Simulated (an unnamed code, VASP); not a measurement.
# Al2Ru in VASP and in the unnamed code

```
Al Ru
1.0
     0.05292    3.99733    4.29016
     2.41165    0.02287    4.29773
     2.36293    3.97693    0.04688
Al Ru
4 2
Direct
  0.08903 0.42592 0.08601
  0.44783 0.06240 0.37025
  0.18956 0.81713 0.15464
  0.77819 0.16980 0.89295
  0.74018 0.74651 0.76424
  0.50986 0.47072 0.48322
```

Change from the starting cell: kmesh displaced: [6, 6, 6] Gamma-centred.

Alike in both runs: task single point; functional PBEsol; k mesh 6 × 6 × 6; occupations gaussian, width 0.01 eV; no spin polarisation.

|  | VASP | unnamed code |
| --- | --- | --- |
| version | VASP 6.6.1 | unnamed code |
| potentials or method | VASP PAW PBE potentials, release 64 (Al, Ru_pv), cutoff 520 eV | scalar-relativistic, plane waves, PAW |
| valence electrons in the cell | 40 | 44 |

|  | VASP | unnamed code | unnamed code less VASP |
| --- | --- | --- | --- |
| gap on the k mesh at the Fermi level (eV) | 0.09 | 0.09 | 0.000 |
| least direct gap on the mesh (eV) | 0.91 | 0.91 | +0.002 |
| pressure (GPa) | 11.0 | 10.8 | -0.15 |
| traceless stress, the component that is largest in VASP (GPa) | 10.58 | 10.51 | -0.068 |
| rms of the force components (eV/Å) | 2.234 | 2.224 | -0.0110 |

VASP's potentials were made for PBE, not for PBEsol. Atom by atom the forces differ by 0.011 eV/Å (rms over components). VASP's potentials hold 40 valence electrons a cell and the unnamed code's 44, so a difference there can come from the potentials and not from the codes.

Run times:

- unnamed code: 44 s of wall time on 1 thread of an Intel Xeon at 2.5 GHz (Skylake/Cascade Lake), started by `dft run input.yaml --threads 1 --pin off --max-ram 2560MiB --backend cpu --events-out ev --progress --plain --runs-dir out`.

Each time is that of a single run on a host shared with other jobs, which can slow it. A time includes anything else that the run computed. The unnamed code was a development build. These times show the scale of the cost.
